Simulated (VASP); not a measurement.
Wanted: the native input for a VASP 6.6.1 run.

* Task: single point
* Functional: PBEsol
* Potentials or basis: VASP PAW PBE potentials, release 64 (In_d, P)
* Cutoff: 520 eV
* k mesh: 4 × 4 × 3
* Occupations: gaussian, width 0.1 eV
* Spin: no spin polarisation
* Dipole correction: no
* Further INCAR settings: LREAL = Auto; ALGO = Normal; EDIFF = 1e-06; NBANDS = 62; ISYM = 0

The structure of InP4 lies in POSCAR:

```
InP4
1.0
    3.6732989081     -6.3700709561     -0.0169703440
    7.3531983435      0.0038222193     -0.0165989245
    3.6610962352     -2.1133454918      6.3933002965
In P
3 12
Direct
    0.3661929749      0.3671907558      0.8993795336
    0.6404052603      0.6414328038      0.0776695685
    0.1376336399      0.1383723626      0.5841420351
    0.8803021972      0.8813578960      0.9150365928
    0.3820785901      0.3829860871      0.4064744193
    0.3210696706      0.8807692160      0.9161700372
    0.8229467709      0.3841656208      0.4085050019
    0.8796676834      0.3221797282      0.9162246755
    0.3833757883      0.8236514753      0.4085212863
    0.6218090546      0.6225468719      0.5874073067
    0.1190738473      0.1200576211      0.0940149754
    0.6192918455      0.1717308772      0.5864841873
    0.1191483058      0.6669096908      0.0933144900
    0.1706535680      0.6202724362      0.5863759265
    0.6659653293      0.1200941236      0.0933727842
```

This cell differs from its parent crystal: atoms taken out, then relaxed in part.

One way to write it, as run:

INCAR

```
SYSTEM = InP4
PREC = Accurate
ENCUT = 520
EDIFF = 1E-6
ISMEAR = 0
SIGMA = 0.1
LREAL = Auto
LASPH = .TRUE.
NELM = 100
ALGO = Normal
ISIF = 2
LWAVE = .FALSE.
LCHARG = .TRUE.
GGA = PS
LELF = .TRUE.
LVHAR = .TRUE.
ISYM = 0
NBANDS = 62
```

KPOINTS

```
regular mesh
0
G
  4 4 3
  0 0 0
```

Potentials or basis: VASP PAW PBE potentials, release 64 (In_d, P).

Run with:

```bash
$ cat potpaw_PBE.64/In_d/POTCAR potpaw_PBE.64/P/POTCAR > POTCAR
$ mpirun -np 1 vasp_std > vasp.out
```

Results of the run:

```json
{"Pressure": "0.0 GPa", "Largest force": "0.041 eV/Å", "Band gap on the k mesh": "zero (an odd number of electrons rules out a gap without spin polarisation)"}
```

Caveat: the cell differs from its parent crystal (atoms taken out, then relaxed in part); the PAW data sets were made with another functional, which shifts forces and pressure a little; spin-orbit coupling is left out, which moves the levels of the heavy elements; an odd number of electrons without spin polarisation forces a metal; a magnetic or distorted state may lie lower.

Run time: 11 min on 1 thread of Intel(R) Xeon(R) 6975P-C (Granite Rapids), on a shared host, peak memory 0.59 GiB.
